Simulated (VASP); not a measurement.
# WSe2 (P6_3/mmc) in VASP: relaxation of shape and atoms at fixed volume with r2SCAN+D3(BJ)

Aim: the relaxation of shape and atoms at fixed volume of WSe2 with r2SCAN+D3(BJ).

Program: VASP 6.6.1. These are calculated values, not measurements. Logs are shortened: lines on timing, memory, paths and dates and some standing lists are left out, and cuts for length are marked.

**1. The cell of the first run**

It takes space group P6_3/mmc (No. 194, hexagonal). The conventional cell has a = 3.202 Å, b = 3.202 Å, c = 12.206 Å, α = 90.00°, β = 90.00°, γ = 120.00°. Within 3.3 Å of W (site symmetry -6m2) lie 6 Se at 2.48 Å and 6 W at 3.20 Å. Se (site symmetry 3m) has 3 W at 2.48 Å and 10 Se at 3.20 to 3.36 Å within 3.4 Å.

**2. Relaxation of shape and atoms at fixed volume, r2SCAN+D3(BJ) (18.07 Å³/atom)**

POSCAR

```
WSe2
1.0
    3.2021989567      0.0000000000      0.0000000000
   -1.6010994783      2.7731856445      0.0000000000
    0.0000000000      0.0000000000     12.2062025266
W Se
2 4
Direct
    0.3333333333      0.6666666667      0.2500000000
    0.6666666667      0.3333333333      0.7500000000
    0.3333333333      0.6666666667      0.6147045430
    0.6666666667      0.3333333333      0.1147045430
    0.3333333333      0.6666666667      0.8852954570
    0.6666666667      0.3333333333      0.3852954570
```

INCAR.step1

```
PREC = Accurate ; ENCUT = 600
ISMEAR = 0 ; SIGMA = 0.02
LREAL = F ; LASPH = T
NELM = 80 ; GGA = PE
ALGO = Normal ; EDIFF = 1E-4
LWAVE = T ; LCHARG = F
```

INCAR.step2

```
PREC = Accurate ; ENCUT = 600
EDIFF = 1E-6 ; ISMEAR = 0
SIGMA = 0.02 ; LREAL = F
LASPH = T ; NELM = 80
ALGO = Normal ; ISIF = 4
LWAVE = F ; LCHARG = F
METAGGA = R2SCAN ; LMIXTAU = T
IVDW = 12 ; VDW_S6 = 1.0
VDW_S8 = 0.78981345 ; VDW_A1 = 0.49484001
VDW_A2 = 5.73083694 ; IBRION = 2
NSW = 50 ; EDIFFG = -0.01
ISTART = 1
```

KPOINTS

```
Automatic mesh
0
Gamma
  9 9 2
```

Potentials or basis: VASP PAW PBE potentials, release 64 (W_sv, Se).

Launch:

```console
> cat potpaw_PBE.64/W_sv/POTCAR potpaw_PBE.64/Se/POTCAR > POTCAR
> cp INCAR.step1 INCAR
> mpirun -np 1 vasp_std > vasp.out
> cp INCAR.step2 INCAR
> mpirun -np 1 vasp_std > vasp.out
```

OUTCAR:

```text
PREC = Accurate
   ENCUT = 600
   EDIFF = 1E-6
   ISMEAR = 0
   LREAL = F
   LASPH = T
   NELM = 80
   ISIF = 4
   METAGGA = R2SCAN
   IVDW = 12
   IBRION = 2
   NSW = 50
   EDIFFG = -0.01
   ISTART = 1
 IVDW          = 12

 ion  position               nearest neighbor table
   1  0.333  0.667  0.250-   4 2.48   6 2.48   4 2.48   6 2.48   4 2.48   6 2.48
   2  0.667  0.333  0.750-   3 2.48   5 2.48   3 2.48   5 2.48   3 2.48   5 2.48
   3  0.333  0.667  0.615-   2 2.48   2 2.48   2 2.48
   4  0.667  0.333  0.115-   1 2.48   1 2.48   1 2.48
   5  0.333  0.667  0.885-   2 2.48   2 2.48   2 2.48
   6  0.667  0.333  0.385-   1 2.48   1 2.48   1 2.48

  LATTYP: Found a hexagonal cell.
 ALAT       =     3.2021989567
 C/A-ratio  =     3.8118189068

  Lattice vectors:

 A1 = (   3.2021989567,   0.0000000000,   0.0000000000)
 A2 = (  -1.6010994783,   2.7731856445,   0.0000000000)
 A3 = (   0.0000000000,   0.0000000000,  12.2062025266)

Analysis of symmetry for initial positions (statically):
=====================================================================
 Subroutine PRICEL returns:
 Original cell was already a primitive cell.

 Routine SETGRP: Setting up the symmetry group for a
 hexagonal supercell.

 Subroutine GETGRP returns: Found 24 space group operations
 (whereof 12 operations were pure point group operations)
 out of a pool of 24 trial point group operations.

The static configuration has the point symmetry D_3d.
 The point group associated with its full space group is D_6h.

Analysis of symmetry for dynamics (positions and initial velocities):
=====================================================================
 Subroutine PRICEL returns:
 Original cell was already a primitive cell.

 Routine SETGRP: Setting up the symmetry group for a
 hexagonal supercell.

 Subroutine GETGRP returns: Found 24 space group operations
 (whereof 12 operations were pure point group operations)
 out of a pool of 24 trial point group operations.

The dynamic configuration has the point symmetry D_3d.
 The point group associated with its full space group is D_6h.

 Subroutine INISYM returns: Found 24 space group operations
 (whereof 12 operations are pure point group operations),
 and found     1 'primitive' translations

----------------------------------------------------------------------------------------

                                     Primitive cell

  volume of cell :     108.3946

  direct lattice vectors                    reciprocal lattice vectors
     3.202198957  0.000000000  0.000000000     0.312285406  0.180298063  0.000000000
    -1.601099478  2.773185644  0.000000000     0.000000000  0.360596126  0.000000000
     0.000000000  0.000000000 12.206202527     0.000000000  0.000000000  0.081925562

  length of vectors
     3.202198957  3.202198957 12.206202527     0.360596126  0.360596126  0.081925562

  position of ions in fractional coordinates (direct lattice)
     0.333333333  0.666666667  0.250000000
     0.666666667  0.333333333  0.750000000
     0.333333333  0.666666667  0.614704543
     0.666666667  0.333333333  0.114704543
     0.333333333  0.666666667  0.885295457
     0.666666667  0.333333333  0.385295457

  ion indices of the primitive-cell ions
   primitive index   ion index
                 1           1
                 2           2
                 3           3
                 4           4
                 5           5
                 6           6

----------------------------------------------------------------------------------------

 KPOINTS: Automatic mesh

Automatic generation of k-mesh.
 Grid dimensions read from file:
 generate k-points for:    9    9    2

 Generating k-lattice:

  Cartesian coordinates                     Fractional coordinates (reciprocal lattice)
     0.034698378  0.020033118  0.000000000     0.111111111 -0.000000000  0.000000000
     0.000000000  0.040066236  0.000000000     0.000000000  0.111111111  0.000000000
     0.000000000  0.000000000  0.040962781     0.000000000  0.000000000  0.500000000

  Length of vectors
     0.040066236  0.040066236  0.040962781

  Shift w.r.t. Gamma in fractional coordinates (k-lattice)
     0.000000000  0.000000000  0.000000000

 Subroutine IBZKPT returns following result:
 ===========================================

 Found     24 irreducible k-points:

 Following reciprocal coordinates:
            Coordinates               Weight
  0.000000  0.000000  0.000000      1.000000
  0.111111  0.000000  0.000000      6.000000
  0.222222  0.000000  0.000000      6.000000
  0.333333  0.000000  0.000000      6.000000
  0.444444  0.000000  0.000000      6.000000
  0.111111  0.111111  0.000000      6.000000
[... 16 lines left out ...]
  0.333333  0.222222  0.500000     12.000000
  0.333333  0.333333  0.500000      2.000000
   k-points           NKPTS =     24   k-points in BZ     NKDIM =     24   number of bands    NBANDS=     31
   number of dos      NEDOS =    301   number of ions     NIONS =      6
   total plane-waves  NPLWV =  76832
   dimension x,y,z NGX =    28 NGY =   28 NGZ =   98
   dimension x,y,z NGXF=    56 NGYF=   56 NGZF=  196
   ions per type =               2   4
   NGX,Y,Z   is equivalent  to a cutoff of  14.54, 14.54, 13.35 a.u.
   NGXF,Y,Z  is equivalent  to a cutoff of  29.07, 29.07, 26.69 a.u.
 SYSTEM =  unknown system
   PREC   = accura    normal or accurate (medium, high low for compatibility)
   ISTART =      1    job   : 0-new  1-cont  2-samecut
   ICHARG =      0    charge: 1-file 2-atom 10-const
   ISPIN  =      1    spin polarized calculation?
   LNONCOLLINEAR =      F non collinear calculations
   LSORBIT =      F    spin-orbit coupling
   LASPH  =      T    aspherical Exc in radial PAW
   ENCUT  =  600.0 eV  44.10 Ry    6.64 a.u.   6.40  6.40 24.38*2*pi/ulx,y,z
   NELM   =     80;   NELMIN=  2; NELMDL=  0     # of ELM steps
   EDIFF  = 0.1E-05   stopping-criterion for ELM
   LREAL  =      F    real-space projection
   EDIFFG = -.1E-01   stopping-criterion for IOM
   NSW    =     50    number of steps for IOM
   IBRION =      2    ionic relax: 0-MD 1-quasi-New 2-CG
   NFREE  =      1    steps in history (QN), initial steepest desc. (CG)
   ISIF   =      4    stress and relaxation
   ISYM   =      2    0-nonsym 1-usesym 2-fastsym
   POTIM  = 0.5000    time-step for ionic-motion
   TEBEG  =    0.0;   TEEND  =   0.0 temperature during run
   PSTRESS=    0.0 pullay stress
   NELECT =      52.0000    total number of electrons
   NUPDOWN=      -1.0000    fix difference up-down
   EMIN   =  10.00;   EMAX   =-10.00  energy-range for DOS
   EFERMI =   0.00;   METHOD = LEGACY
   ISMEAR =     0;   SIGMA  =   0.02  broadening in eV -4-tet -1-fermi 0-gaus
   EFERMI_NEDOS =   21; number of points for ismear=-14 and -15
   IALGO  =     38    algorithm
   IMIX   =      4    mixing-type and parameters
     AMIX     =   0.40;   BMIX     =  1.00
     AMIX_MAG =   1.60;   BMIX_MAG =  1.00
  volume/ion in A,a.u.               =      18.07       121.91
  Fermi-wavevector in a.u.,A,eV,Ry     =   1.281563  2.421803 22.346264  1.642404
  Thomas-Fermi vector in A             =   2.413926
   LORBIT       =      0    0 simple, 1 ext, 2 COOP (PROOUT), +10 PAW based schemes
   METAGGA = R2SCAN    functional components
   LHFCALC =     F    Hartree Fock is set to
   AEXX    =    0.0000 exact exchange contribution
   IVDW    =    12    specifies the selected vdW correction
   LEPSILON=     F    determine dielectric tensor
   LRPA    =     F    only Hartree local field effects (RPA)
 conjugate gradient relaxation of ions
 non-spin polarized calculation
 Gauss-broadening in eV      SIGMA  =   0.02
  energy-cutoff  :      600.00
  volume of cell :      108.39
 maximum number of plane-waves:      3643
 NGX is ok and might be reduce to    28

--------------------------------------- Ionic step        1  -------------------------------------------

 number of electron      52.0000002 magnetization

 Free energy of the ion-electron system (eV)
  ---------------------------------------------------
  ext. energy  EPLUGINS =         0.00000000
  ---------------------------------------------------
  free energy    TOTEN  =      -162.94721072 eV

  energy without entropy =     -162.94721072  energy(sigma->0) =     -162.94721072

------------------------ aborting loop because EDIFF is reached ----------------------------------------

 Edisp (eV)   -1.48841

 E8    (eV) :    -0.5256

  FORCE on cell =-STRESS in cart. coord.  units (eV):
  Direction    XX          YY          ZZ          XY          YZ          ZX
  --------------------------------------------------------------------------------------
  -------------------------------------------------------------------------------------
  Total       8.69955     8.69955     9.57189     0.00000    -0.00000    -0.00000
  in kB     128.58772   128.58772   141.48174     0.00000    -0.00000    -0.00000
  external pressure =      132.89 kB  Pullay stress =        0.00 kB

 VOLUME and BASIS-vectors are now :
 -----------------------------------------------------------------------------
  energy-cutoff  :      600.00
  volume of cell :      108.39
      direct lattice vectors                 reciprocal lattice vectors
     3.202198957  0.000000000  0.000000000     0.312285406  0.180298063  0.000000000
    -1.601099478  2.773185644  0.000000000     0.000000000  0.360596126  0.000000000
     0.000000000  0.000000000 12.206202527     0.000000000  0.000000000  0.081925562

 POSITION                                       TOTAL-FORCE (eV/Angst)
 -----------------------------------------------------------------------------------
     -0.00000      1.84879      3.05155        -0.000000      0.000000      0.000000
      1.60110      0.92440      9.15465         0.000000      0.000000      0.000000
     -0.00000      1.84879      7.50321        -0.000000      0.000000     -0.654481
      1.60110      0.92440      1.40011        -0.000000      0.000000     -0.654481
     -0.00000      1.84879     10.80610        -0.000000      0.000000      0.654481
      1.60110      0.92440      4.70299        -0.000000     -0.000000      0.654481
 -----------------------------------------------------------------------------------
    total drift:                               -0.000000      0.000000     -0.000000
[... 122 lines left out ...]
 POSITION                                       TOTAL-FORCE (eV/Angst)
 -----------------------------------------------------------------------------------
     -0.00000      1.85189      3.04133         0.000000     -0.000000     -0.000000
      1.60379      0.92595      9.12399        -0.000000      0.000000     -0.000000
     -0.00000      1.85189      7.44811        -0.000000     -0.000000     -0.019182
      1.60379      0.92595      1.36544         0.000000      0.000000     -0.019182
     -0.00000      1.85189     10.79988        -0.000000     -0.000000      0.019182
      1.60379      0.92595      4.71722         0.000000      0.000000      0.019182
 -----------------------------------------------------------------------------------
    total drift:                               -0.000000      0.000000     -0.000000

  FREE ENERGIE OF THE ION-ELECTRON SYSTEM (eV)
  ---------------------------------------------------
  free  energy   TOTEN  =      -164.4748554729 eV

  energy  without entropy=     -164.4748554729  energy(sigma->0) =     -164.47485547

--------------------------------------- Ionic step        5  -------------------------------------------

 number of electron      52.0000002 magnetization

 Free energy of the ion-electron system (eV)
  ---------------------------------------------------
  ext. energy  EPLUGINS =         0.00000000
  ---------------------------------------------------
  free energy    TOTEN  =      -162.98619763 eV

  energy without entropy =     -162.98619763  energy(sigma->0) =     -162.98619763

 E-fermi :   7.8423     XC(G=0): -12.1502

 val. band max:        7.6914578255   @ k =   0.0000   0.0000   0.0000
 cond. band min:       8.5303395497   @ k =   0.2222   0.1111   0.0000
 fundamental gap:      0.8388817242
 Fermi energy:         7.8423212542

 k-point     1 :       0.0000    0.0000    0.0000
  band No.  band energies     occupation
      1     -68.7217      2.00000
      2     -68.7217      2.00000
      3     -32.3896      2.00000
      4     -32.3895      2.00000
      5     -32.1848      2.00000
      6     -32.1848      2.00000
[... 23 lines left out ...]
     30      10.3791      0.00000
     31      10.4962      0.00000
[... 797 lines left out ...]
 VOLUME and BASIS-vectors are now :
 -----------------------------------------------------------------------------
  energy-cutoff  :      600.00
  volume of cell :      108.39
      direct lattice vectors                 reciprocal lattice vectors
     3.211902942  0.000000000 -0.000000000     0.311341911  0.179753336  0.000000000
    -1.605951471  2.781589542  0.000000000    -0.000000000  0.359506672  0.000000000
    -0.000000000 -0.000000000 12.132557788     0.000000000  0.000000000  0.082422851

 POSITION                                       TOTAL-FORCE (eV/Angst)
 -----------------------------------------------------------------------------------
     -0.00000      1.85439      3.03314        -0.000000      0.000000      0.000000
      1.60595      0.92720      9.09942         0.000000     -0.000000      0.000000
     -0.00000      1.85439      7.42544        -0.000000      0.000000     -0.004322
      1.60595      0.92720      1.35917        -0.000000     -0.000000     -0.004322
     -0.00000      1.85439     10.77339        -0.000000      0.000000      0.004322
      1.60595      0.92720      4.70711        -0.000000     -0.000000      0.004322
 -----------------------------------------------------------------------------------
    total drift:                               -0.000000      0.000000     -0.000000

  FREE ENERGIE OF THE ION-ELECTRON SYSTEM (eV)
  ---------------------------------------------------
  free  energy   TOTEN  =      -164.4754738460 eV

  energy  without entropy=     -164.4754738460  energy(sigma->0) =     -164.47547385

 reached required accuracy - stopping structural energy minimisation
```

Run time: 46 min. Hardware: 1 thread of Intel Xeon 8259CL, shared host; peak memory 0.35 GiB.

Results:

* Free energy: -164.4755 eV
* Energy gained by relaxing: 6.6 meV/atom
* Ionic steps: 5
* Pressure after relaxing: 10.1 GPa
* Largest force after relaxing: 0.004 eV/Å
* Band gap on the k mesh: 0.84 eV (least direct gap 1.75 eV)
* Dispersion energy per atom: -0.248 eV

Forces in eV/Å, atoms in the order of the input:
```
W    0.000  0.000  0.000
W    0.000  0.000  0.000
Se   0.000  0.000 -0.004
Se   0.000  0.000 -0.004
Se   0.000  0.000  0.004
Se   0.000  0.000  0.004
```

The path:
```tsv
step	energy change (eV)	largest force (eV/Å)	pressure (GPa)	volume (Å³)
1	0.0000	0.6545	13.29	108.39
2	-0.0282	0.1453	9.78	108.39
3	-0.0319	0.0543	10.65	108.39
4	-0.0392	0.0192	10.24	108.39
5	-0.0399	0.0043	10.08	108.39
```

Final structure:
```
W Se
1.0
     3.21190    0.00000    0.00000
    -1.60595    2.78159    0.00000
     0.00000    0.00000   12.13256
W Se
2 4
Direct
  0.33333 0.66667 0.25000
  0.66667 0.33333 0.75000
  0.33333 0.66667 0.61203
  0.66667 0.33333 0.11203
  0.33333 0.66667 0.88797
  0.66667 0.33333 0.38797
```

Caveat: the PAW data sets were made with another functional, which shifts forces and pressure a little; spin-orbit coupling is left out, which moves the levels of the heavy elements. A k mesh can miss the band edges.
